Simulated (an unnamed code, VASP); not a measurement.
One calculation of KRhCl2F6, two programs

Contents of INCAR:

```
PREC     = Accurate       # precision mode
ENCUT    = 520            # plane-wave cutoff, eV
EDIFF    = 1E-6           # SCF threshold, eV
ISMEAR   = 0              # smearing method
SIGMA    = 0.1431         # smearing width, eV
LREAL    = F              # projectors in reciprocal space
LASPH    = T              # aspherical terms in the spheres
NELM     = 60             # most SCF steps
ALGO     = Normal         # electronic algorithm
ISIF     = 2              # what is computed and relaxed
LWAVE    = F              # write WAVECAR
LCHARG   = F              # write CHGCAR
GGA      = PE             # functional
NBANDS   = 51             # bands
```

Contents of KPOINTS:

```
regular mesh
0
Gamma
  4 4 4
```

File POSCAR:

```
KRhCl2F6
1.0
    0.0000000000      4.1163360000      4.1163360000
    4.1163360000      0.0000000000      4.1163360000
    4.1163360000      4.1163360000      0.0000000000
K F Rh Cl
1 6 1 2
Direct
    0.5000000000      0.5000000000      0.5000000000
    0.7760000000      0.2240000000      0.2240000000
    0.2240000000      0.7760000000      0.2240000000
    0.2240000000      0.7760000000      0.7760000000
    0.7760000000      0.2240000000      0.7760000000
    0.2240000000      0.2240000000      0.7760000000
    0.7760000000      0.7760000000      0.2240000000
    0.0000000000      0.0000000000      0.0000000000
    0.2500000000      0.2500000000      0.2500000000
    0.7500000000      0.7500000000      0.7500000000
```

Input for the unnamed code:

```yaml
crystal:
  lattice:
    - [0.0, 4.116336, 4.116336]
    - [4.116336, 0.0, 4.116336]
    - [4.116336, 4.116336, 0.0]
  atoms:
    - { symbol: K, position: [0.5, 0.5, 0.5] }
    - { symbol: F, position: [0.776, 0.224, 0.224] }
    - { symbol: F, position: [0.224, 0.776, 0.224] }
    - { symbol: F, position: [0.224, 0.776, 0.776] }
    - { symbol: F, position: [0.776, 0.224, 0.776] }
    - { symbol: F, position: [0.224, 0.224, 0.776] }
    - { symbol: F, position: [0.776, 0.776, 0.224] }
    - { symbol: Rh, position: [0.0, 0.0, 0.0] }
    - { symbol: Cl, position: [0.25, 0.25, 0.25] }
    - { symbol: Cl, position: [0.75, 0.75, 0.75] }
  symmetry: { tolerance: 0.0003 }
kpoints:
  mp_grid: { grid: [4, 4, 4], shift: [0, 0, 0] }
magnetization:
  spin_polarized: false
scf:
  occupations: { method: gaussian, width: 0.1431 }
hamiltonian:
  pseudopotentials: { kind: paw }
  xc: pbe
basis:
  ecutwfc: 420
output:
  forces: true
  stress: true
  eigenvalues: true
  write_density: true
  write_potential: true
  elf: true
  volumetric_format: npy
```

Alike in both runs: task single point; functional PBE; k mesh 4 × 4 × 4; occupations gaussian, width 0.1431 eV; no spin polarisation.

|  | VASP | unnamed code |
| --- | --- | --- |
| version | VASP 6.6.1 | unnamed code |
| potentials or method | VASP PAW PBE potentials, release 64 (K_sv, F, Rh_pv, Cl) | PAW plane waves |
| plane-wave cutoff (eV) | 520 | 420 |
| valence electrons in the cell | 80 | 82 |

```tsv
	VASP	unnamed code	unnamed code less VASP
gap on the k mesh at the Fermi level (eV)	none	none	-
pressure (GPa)	15.9	15.6	-0.34
rms of the force components (eV/Å)	0.147	0.179	+0.0319
```

Atom by atom the forces differ by 0.032 eV/Å (rms over components). A gap of «none» marks a metal or a gap that the smearing closes. With one functional, cell and mesh, what is left measures potentials, basis and numerics. VASP's potentials hold 80 valence electrons a cell and the unnamed code's 82, so a difference there can come from the potentials and not from the codes.
